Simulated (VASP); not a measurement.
Here is a VASP 6.6.1 calculation.

INCAR

```
SYSTEM = SnSe2
PREC     = Accurate       ! precision mode
ENCUT    = 500            ! plane-wave cutoff, eV
EDIFF    = 1E-6           ! SCF threshold, eV
ISMEAR   = 0              ! smearing method
SIGMA    = 0.01           ! smearing width, eV
LREAL    = .False.        ! projectors in reciprocal space
LASPH    = .True.         ! aspherical terms in the spheres
NELM     = 120            ! most SCF steps
ALGO     = Normal         ! electronic algorithm
ISIF     = 2              ! what is computed and relaxed
LWAVE    = .False.        ! write WAVECAR
LCHARG   = .True.         ! write CHGCAR
GGA      = CA             ! functional
LELF     = .True.         ! ELF
LVHAR    = .True.       
NBANDS   = 20             ! bands
GGA_COMPAT= .False.
```

Contents of KPOINTS:

```
Automatic mesh
0
Gamma
  6 6 2
  0 0 0
```

POSCAR

```
SnSe2
1.0
    3.8110000000      0.0000000000      0.0000000000
   -1.9055000000      3.3004200000      0.0000000000
    0.0000000000      0.0000000000      6.1360000000
Sn Se
1 2
Direct
    0.0000000000      0.0000000000      0.0000000000
    0.3333333333      0.6666666667      0.2490000000
    0.6666666667      0.3333333333      0.7510000000
```

Potentials or basis: VASP PAW LDA potentials, release 64 (Sn_d, Se).

The run is started by

```console
$ cat potpaw_LDA.64/Sn_d/POTCAR potpaw_LDA.64/Se/POTCAR > POTCAR
$ mpirun -np 1 vasp_std > vasp.out
```

(1) Predict the largest force.

(2) Estimate the band gap on the k mesh.

Results:

(1) 0.502 eV/Å.

(2) 0.76 eV (least direct gap 0.90 eV).

Caveat: the k points lie up to 0.51 Å⁻¹ apart; spin-orbit coupling is left out, which moves the levels of the heavy elements.

Timing: the LDA single point behind this (3 atoms in its input) took 8.4 s of wall time on one MPI rank of Intel Xeon 6975P-C (Granite Rapids). The host was shared with other jobs.
